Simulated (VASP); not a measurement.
# Sn (Im-3m) in VASP: notebook

The runs below take Sn through single point, with PBEsol.

Program: VASP 6.6.1. These are calculated values, not measurements. Logs are shortened: lines on timing, memory, paths and dates and some standing lists are left out, and cuts for length are marked.

### Step 1. The cell of the first run

The structure is cubic, space group Im-3m (No. 229). The conventional cell has a = 2.990 Å, b = 2.990 Å, c = 2.990 Å, α = 90.00°, β = 90.00°, γ = 90.00°. Sn (site symmetry m-3m) has 14 Sn at 2.59 to 2.99 Å within 3.4 Å.

This isn't the form of Sn at room conditions, which is tetragonal (white tin).

### Step 2. Single point, PBEsol

INCAR

```
SYSTEM = Sn
PREC = Accurate
ENCUT = 500
EDIFF = 1E-6
ISMEAR = 0
SIGMA = 0.1
LREAL = .FALSE.
LASPH = .TRUE.
NELM = 120
ALGO = Normal
ISIF = 2
LWAVE = .FALSE.
LCHARG = .TRUE.
GGA = PS
LELF = .TRUE.
LVHAR = .TRUE.
NBANDS = 13
GGA_COMPAT = .FALSE.
```

KPOINTS

```
Automatic mesh
0
G
  16 16 16
  0 0 0
```

POSCAR

```
Sn
1.0
   -1.4949273081      1.4949273081      1.4949273081
    1.4949273081     -1.4949273081      1.4949273081
    1.4949273081      1.4949273081     -1.4949273081
Sn
1
Direct
    0.0000000000      0.0000000000      0.0000000000
```

Potentials or basis: VASP PAW PBE potentials, release 64 (Sn_d).

Started as:

```console
$ cat potpaw_PBE.64/Sn_d/POTCAR > POTCAR
$ mpirun -np 1 vasp_std > vasp.out
```

OUTCAR:

```text
SYSTEM = Sn
   PREC = Accurate
   ENCUT = 500
   EDIFF = 1E-6
   ISMEAR = 0
   LREAL = .FALSE.
   LASPH = .TRUE.
   NELM = 120
   ISIF = 2
   GGA = PS

 ion  position               nearest neighbor table
   1  0.000  0.000  0.000-

  LATTYP: Found a body centered cubic cell.
 ALAT       =     2.9898546162

  Lattice vectors:

 A1 = (  -1.4949273081,   1.4949273081,   1.4949273081)
 A2 = (   1.4949273081,  -1.4949273081,   1.4949273081)
 A3 = (   1.4949273081,   1.4949273081,  -1.4949273081)

Analysis of symmetry for initial positions (statically):
=====================================================================
 Subroutine PRICEL returns:
 Original cell was already a primitive cell.

 Routine SETGRP: Setting up the symmetry group for a
 body centered cubic supercell.

 Subroutine GETGRP returns: Found 48 space group operations
 (whereof 48 operations were pure point group operations)
 out of a pool of 48 trial point group operations.

The static configuration has the point symmetry O_h .

Analysis of symmetry for dynamics (positions and initial velocities):
=====================================================================
 Subroutine PRICEL returns:
 Original cell was already a primitive cell.

 Routine SETGRP: Setting up the symmetry group for a
 body centered cubic supercell.

 Subroutine GETGRP returns: Found 48 space group operations
 (whereof 48 operations were pure point group operations)
 out of a pool of 48 trial point group operations.

The dynamic configuration has the point symmetry O_h .

 Subroutine INISYM returns: Found 48 space group operations
 (whereof 48 operations are pure point group operations),
 and found     1 'primitive' translations

----------------------------------------------------------------------------------------

                                     Primitive cell

  volume of cell :      13.3635

  direct lattice vectors                    reciprocal lattice vectors
    -1.494927308  1.494927308  1.494927308     0.000000000  0.334464423  0.334464423
     1.494927308 -1.494927308  1.494927308     0.334464423  0.000000000  0.334464423
     1.494927308  1.494927308 -1.494927308     0.334464423  0.334464423  0.000000000

  length of vectors
     2.589290051  2.589290051  2.589290051     0.473004124  0.473004124  0.473004124

  position of ions in fractional coordinates (direct lattice)
     0.000000000  0.000000000  0.000000000

  ion indices of the primitive-cell ions
[... 81 lines left out ...]
   ISYM   =      2    0-nonsym 1-usesym 2-fastsym
   POTIM  = 0.5000    time-step for ionic-motion
   TEBEG  =    0.0;   TEEND  =   0.0 temperature during run
   PSTRESS=    0.0 pullay stress
   NELECT =      14.0000    total number of electrons
   NUPDOWN=      -1.0000    fix difference up-down
   EMIN   =  10.00;   EMAX   =-10.00  energy-range for DOS
   EFERMI =   0.00;   METHOD = LEGACY
   ISMEAR =     0;   SIGMA  =   0.10  broadening in eV -4-tet -1-fermi 0-gaus
   EFERMI_NEDOS =   21; number of points for ismear=-14 and -15
   IALGO  =     38    algorithm
   IMIX   =      4    mixing-type and parameters
     AMIX     =   0.40;   BMIX     =  1.00
     AMIX_MAG =   1.60;   BMIX_MAG =  1.00
  volume/ion in A,a.u.               =      13.36        90.18
  Fermi-wavevector in a.u.,A,eV,Ry     =   1.662688  3.142025 37.613734  2.764531
  Thomas-Fermi vector in A             =   2.749535
   LORBIT       =      0    0 simple, 1 ext, 2 COOP (PROOUT), +10 PAW based schemes
   GGA     = PS    functional components
   LHFCALC =     F    Hartree Fock is set to
   AEXX    =    0.0000 exact exchange contribution
   IVDW    =     0    specifies the selected vdW correction
   LEPSILON=     F    determine dielectric tensor
   LRPA    =     F    only Hartree local field effects (RPA)
 non-spin polarized calculation
 Gauss-broadening in eV      SIGMA  =   0.10
  energy-cutoff  :      500.00
  volume of cell :       13.36
 maximum number of plane-waves:       370
   NGX =  9   NGY =  9   NGZ =  9

 number of electron      13.9999994 magnetization

 Free energy of the ion-electron system (eV)
  ---------------------------------------------------
  ext. energy  EPLUGINS =         0.00000000
  ---------------------------------------------------
  free energy    TOTEN  =        -0.26268989 eV

  energy without entropy =       -0.26051198  energy(sigma->0) =       -0.26160094

 E-fermi :  20.4082     XC(G=0): -14.3255

 val. band max:       20.3543668913   @ k =   0.5000   0.5000   0.3125
 cond. band min:      20.4141760171   @ k =   0.3125   0.0000   0.0000
 fundamental gap:      0.0598091258
 Fermi energy:        20.4081965241

 k-point     1 :       0.0000    0.0000    0.0000
  band No.  band energies     occupation
      1      -2.9139      2.00000
      2      -2.9139      2.00000
      3      -2.9139      2.00000
      4      -1.9762      2.00000
      5      -1.9762      2.00000
      6       1.6980      2.00000
      7      32.6058      0.00000
      8      32.6058      0.00000
      9      32.6058      0.00000
     10      37.5533      0.00000
     11      37.5533      0.00000
     12      37.5533      0.00000
     13      39.3951      0.00000
[... 354 lines left out ...]
  band No.  band energies     occupation
      1      -3.1896      2.00000
      2      -2.8985      2.00000
      3      -2.1305      2.00000
      4      -2.1056      2.00000
      5      -1.7897      2.00000
      6       7.6136      2.00000
      7      19.7129      2.00000
      8      21.8719      0.00000
      9      27.6779      0.00000
     10      33.7746      0.00000
     11      36.9732      0.00000
     12      40.1611      0.00000
     13      43.3528      0.00000

 [... further k-points ...]

------------------------ aborting loop because EDIFF is reached ----------------------------------------

  FORCE on cell =-STRESS in cart. coord.  units (eV):
  Direction    XX          YY          ZZ          XY          YZ          ZX
  --------------------------------------------------------------------------------------
  -------------------------------------------------------------------------------------
  Total       15.8845047     15.8845047     15.8845047     -0.0000000     -0.0000000     -0.0000000
  in kB     1904.4257384   1904.4257384   1904.4257384     -0.0000000     -0.0000000     -0.0000000
  external PRESSURE =    1904.4257384 kB  Pullay stress =       0.0000000 kB

 VOLUME and BASIS-vectors are now :
 -----------------------------------------------------------------------------
  energy-cutoff  :      500.00
  volume of cell :       13.36
      direct lattice vectors                 reciprocal lattice vectors
    -1.494927308  1.494927308  1.494927308     0.000000000  0.334464423  0.334464423
     1.494927308 -1.494927308  1.494927308     0.334464423  0.000000000  0.334464423
     1.494927308  1.494927308 -1.494927308     0.334464423  0.334464423  0.000000000

 POSITION                                       TOTAL-FORCE (eV/Angst)
 -----------------------------------------------------------------------------------
      0.00000      0.00000      0.00000        -0.000000     -0.000000      0.000000
 -----------------------------------------------------------------------------------
    total drift:                                0.000000     -0.000000      0.000000

  FREE ENERGIE OF THE ION-ELECTRON SYSTEM (eV)
  ---------------------------------------------------
  free  energy   TOTEN  =        -0.2626898862 eV

  energy  without entropy=       -0.2605119841  energy(sigma->0) =       -0.26160094
```

stdout:

```text
POSCAR found type information on POSCAR Sn
 POSCAR found :  1 types and       1 ions
 scaLAPACK will be used
 -----------------------------------------------------------------------------
|                                                                             |
|                                                                             |
|     You enforced a specific xc type in the INCAR file but a different       |
|     I HOPE YOU KNOW WHAT YOU ARE DOING!                                     |
|                                                                             |
 -----------------------------------------------------------------------------

 LDA part: xc-table for (Slater+PW92), standard interpolation
 POSCAR, INCAR and KPOINTS ok, starting setup
 FFT: planning ... GRIDC
 FFT: planning ... GRID_SOFT
 FFT: planning ... GRID
 WAVECAR not read
 entering main loop
```

It took 18 s on 1 thread of Intel Xeon 8481C, shared host; peak memory 0.14 GiB.

Results:

* Free energy: -0.2627 eV
* Pressure: 190.4 GPa
* Band gap on the k mesh: zero (bands 7 and 8 overlap by 17.23 eV)

Caveat: the cell stands under pressure; the PAW data sets were made with another functional, which shifts forces and pressure a little; spin-orbit coupling is left out, which moves the levels of the heavy elements.

### Step 3. Single point, PBEsol

INCAR

```
SYSTEM = Sn
PREC     = Accurate       ! precision mode
ENCUT    = 500            ! plane-wave cutoff, eV
EDIFF    = 1E-6           ! SCF threshold, eV
ISMEAR   = 0              ! smearing method
SIGMA    = 0.1            ! smearing width, eV
LREAL    = .False.        ! projectors in reciprocal space
LASPH    = .True.         ! aspherical terms in the spheres
NELM     = 120            ! most SCF steps
ALGO     = Normal         ! electronic algorithm
ISIF     = 2              ! what is computed and relaxed
LWAVE    = .False.        ! write WAVECAR
LCHARG   = .False.        ! write CHGCAR
GGA      = PS             ! functional
NBANDS   = 13             ! bands
GGA_COMPAT= .False.
```

KPOINTS

```
Automatic mesh
0
Gamma
  20 20 20
  0 0 0
```

POSCAR is that of step 2.

Potentials or basis: VASP PAW PBE potentials, release 64 (Sn_d).

Started as:

```console
$ cat potpaw_PBE.64/Sn_d/POTCAR > POTCAR
$ mpirun -np 1 vasp_std > vasp.out
```

OUTCAR:

```text
SYSTEM = Sn
   PREC = Accurate
   ENCUT = 500
   EDIFF = 1E-6
   ISMEAR = 0
   LREAL = .False.
   LASPH = .True.
   NELM = 120
   ISIF = 2
   GGA = PS

 ion  position               nearest neighbor table
   1  0.000  0.000  0.000-

  LATTYP: Found a body centered cubic cell.
 ALAT       =     2.9898546162

  Lattice vectors:

 A1 = (  -1.4949273081,   1.4949273081,   1.4949273081)
 A2 = (   1.4949273081,  -1.4949273081,   1.4949273081)
 A3 = (   1.4949273081,   1.4949273081,  -1.4949273081)

Analysis of symmetry for initial positions (statically):
=====================================================================
 Subroutine PRICEL returns:
 Original cell was already a primitive cell.

 Routine SETGRP: Setting up the symmetry group for a
 body centered cubic supercell.

 Subroutine GETGRP returns: Found 48 space group operations
 (whereof 48 operations were pure point group operations)
 out of a pool of 48 trial point group operations.

The static configuration has the point symmetry O_h .

Analysis of symmetry for dynamics (positions and initial velocities):
=====================================================================
 Subroutine PRICEL returns:
 Original cell was already a primitive cell.

 Routine SETGRP: Setting up the symmetry group for a
 body centered cubic supercell.

 Subroutine GETGRP returns: Found 48 space group operations
 (whereof 48 operations were pure point group operations)
 out of a pool of 48 trial point group operations.

The dynamic configuration has the point symmetry O_h .

 Subroutine INISYM returns: Found 48 space group operations
 (whereof 48 operations are pure point group operations),
 and found     1 'primitive' translations

----------------------------------------------------------------------------------------

                                     Primitive cell

  volume of cell :      13.3635

[... 111 lines left out ...]
   GGA     = PS    functional components
   LHFCALC =     F    Hartree Fock is set to
   AEXX    =    0.0000 exact exchange contribution
   IVDW    =     0    specifies the selected vdW correction
   LEPSILON=     F    determine dielectric tensor
   LRPA    =     F    only Hartree local field effects (RPA)
 non-spin polarized calculation
 Gauss-broadening in eV      SIGMA  =   0.10
  energy-cutoff  :      500.00
  volume of cell :       13.36
 maximum number of plane-waves:       370
   NGX =  9   NGY =  9   NGZ =  9

 number of electron      13.9999994 magnetization

 Free energy of the ion-electron system (eV)
  ---------------------------------------------------
  ext. energy  EPLUGINS =         0.00000000
  ---------------------------------------------------
  free energy    TOTEN  =        -0.26328406 eV

  energy without entropy =       -0.26144469  energy(sigma->0) =       -0.26236438

 E-fermi :  20.4262     XC(G=0): -14.3255

 val. band max:       20.3969840731   @ k =  -0.3500   0.4000   0.3000
 cond. band min:      20.4501344780   @ k =   0.3500   0.2000   0.0000
 fundamental gap:      0.0531504049
 Fermi energy:        20.4262474475

 k-point     1 :       0.0000    0.0000    0.0000
  band No.  band energies     occupation
      1      -2.9129      2.00000
      2      -2.9129      2.00000
      3      -2.9129      2.00000
      4      -1.9748      2.00000
      5      -1.9748      2.00000
      6       1.6980      2.00000
      7      32.6054      0.00000
      8      32.6054      0.00000
      9      32.6054      0.00000
     10      37.5536      0.00000
     11      37.5536      0.00000
     12      37.5536      0.00000
     13      39.3953      0.00000
[... 354 lines left out ...]
  band No.  band energies     occupation
      1      -3.1613      2.00000
      2      -2.9743      2.00000
      3      -2.1311      2.00000
      4      -2.0240      2.00000
      5      -1.9174      2.00000
      6       5.6550      2.00000
      7      21.2598      0.00000
      8      26.0545      0.00000
      9      28.7100      0.00000
     10      33.1306      0.00000
     11      36.4806      0.00000
     12      37.3674      0.00000
     13      42.3601      0.00000

 [... further k-points ...]

------------------------ aborting loop because EDIFF is reached ----------------------------------------

  FORCE on cell =-STRESS in cart. coord.  units (eV):
  Direction    XX          YY          ZZ          XY          YZ          ZX
  --------------------------------------------------------------------------------------
  -------------------------------------------------------------------------------------
  Total       15.8910231     15.8910231     15.8910231     -0.0000000     -0.0000000     -0.0000000
  in kB     1905.2072485   1905.2072485   1905.2072485     -0.0000000     -0.0000000     -0.0000000
  external PRESSURE =    1905.2072485 kB  Pullay stress =       0.0000000 kB

 VOLUME and BASIS-vectors are now :
 -----------------------------------------------------------------------------
  energy-cutoff  :      500.00
  volume of cell :       13.36
      direct lattice vectors                 reciprocal lattice vectors
    -1.494927308  1.494927308  1.494927308     0.000000000  0.334464423  0.334464423
     1.494927308 -1.494927308  1.494927308     0.334464423  0.000000000  0.334464423
     1.494927308  1.494927308 -1.494927308     0.334464423  0.334464423  0.000000000

 POSITION                                       TOTAL-FORCE (eV/Angst)
 -----------------------------------------------------------------------------------
      0.00000      0.00000      0.00000         0.000000     -0.000000     -0.000000
 -----------------------------------------------------------------------------------
    total drift:                                0.000000     -0.000000      0.000000

  FREE ENERGIE OF THE ION-ELECTRON SYSTEM (eV)
  ---------------------------------------------------
  free  energy   TOTEN  =        -0.2632840631 eV

  energy  without entropy=       -0.2614446904  energy(sigma->0) =       -0.26236438
```

Wall time 43 s (1 thread of Intel Xeon 8481C, shared host); peak memory 0.16 GiB.

What came out:

| Item | Value |
| --- | --- |
| Free energy | -0.2633 eV |
| Pressure | 190.5 GPa |
| Band gap on the k mesh | zero (bands 7 and 8 overlap by 17.21 eV) |

Levels at points of the mesh, in eV from the Fermi level:
```
           k point  band 5  band 6  band 7  band 8  band 9  band 10
(0.00, 0.00, 0.00)  -22.40  -18.73   12.18   12.18   12.18    17.13
(0.50, 0.00, 0.00)  -21.79   -9.58   -7.48    6.40    6.48    11.80
(0.50, 0.50, 0.50)  -21.94   -1.91   -1.91   -1.91    3.63     4.03
```

Caveat: the cell stands under pressure; the PAW data sets were made with another functional, which shifts forces and pressure a little; spin-orbit coupling is left out, which moves the levels of the heavy elements.

The gap in the log of VASP goes by the Fermi energy; the results here count the filled bands.